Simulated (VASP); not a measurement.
**Al3O2: single point with PBE**

The system is Al3O2.

```
Al O
1.0
     3.99503    0.00000    0.00000
    -1.99752    3.45980    0.00000
     0.00000    0.00000    6.26895
Al O
3 2
Direct
  0.33333 0.66667 0.14544
  0.00000 0.00000 0.50000
  0.66667 0.33333 0.85456
  0.66667 0.33333 0.25187
  0.33333 0.66667 0.74813
```

The cell was generated, and may not be a known phase.

```json
{
  "Program": "VASP 6.6.1",
  "Task": "single point",
  "Functional": "PBE",
  "Potentials or basis": "VASP PAW PBE potentials, release 64 (Al, O)",
  "Cutoff": "600 eV",
  "k mesh": "6 × 6 × 4",
  "Occupations": "gaussian, width 0.1 eV",
  "Spin": "collinear spin, ferromagnetic start",
  "Starting moments": "[0.0, 0.0, 0.0, 1.0, 1.0] μB"
}
```

```
Pressure                                              : -11.7 GPa
Largest force                                         : 1.024 eV/Å
Net moment                                            : 0.00 μB per cell
Valence electrons inside the program's atomic spheres : Al 0.66, 0.72 (each value once); O 4.81
```

Forces in eV/Å, atoms in the order of the input:
```
Al   0.000  0.000  0.637
Al   0.000  0.000  0.000
Al   0.000  0.000 -0.637
O    0.000  0.000 -1.024
O    0.000  0.000  1.024
```

Stress tensor (GPa, compression positive):
```
-13.79   0.00   0.00
  0.00 -13.79   0.00
  0.00   0.00  -7.64
```

Levels at points of the mesh, in eV from the Fermi level:
Spin up:
| k point | band 6 | band 7 | band 8 | band 9 | band 10 | band 11 | band 12 | band 13 | band 14 | band 15 |
| --- | --- | --- | --- | --- | --- | --- | --- | --- | --- | --- |
| (0.00, 0.00, 0.00) | -4.40 | -4.08 | -4.08 | -3.75 | -2.74 | 0.24 | 2.79 | 2.79 | 3.48 | 3.48 |
| (0.50, 0.00, 0.00) | -4.99 | -4.68 | -4.30 | -1.87 | -1.86 | -0.13 | 0.26 | 1.60 | 1.98 | 2.79 |
| (0.00, 0.00, 0.50) | -4.32 | -4.16 | -4.16 | -3.09 | -2.87 | 1.16 | 1.23 | 2.56 | 2.56 | 3.61 |
| (0.50, 0.00, 0.50) | -4.76 | -4.58 | -4.30 | -2.65 | -1.52 | 0.11 | 0.21 | 1.72 | 1.92 | 2.86 |
Spin down:
| k point | band 8 | band 9 | band 10 | band 11 | band 12 | band 13 |
| --- | --- | --- | --- | --- | --- | --- |
| (0.00, 0.00, 0.00) | -4.08 | -3.75 | -2.74 | 0.24 | 2.79 | 2.79 |
| (0.50, 0.00, 0.00) | -4.30 | -1.87 | -1.86 | -0.13 | 0.26 | 1.60 |
| (0.00, 0.00, 0.50) | -4.16 | -3.09 | -2.87 | 1.16 | 1.23 | 2.56 |
| (0.50, 0.00, 0.50) | -4.30 | -2.65 | -1.51 | 0.11 | 0.21 | 1.72 |

It took 100 s on 1 thread of Intel Xeon 8481C, on a shared host, peak memory 0.29 GiB.

Caveat: the stress differs along the axes, from -14 to -8 GPa; forces of over 1 eV/Å act on the atoms, so gaps and moduli don't describe the material at rest.
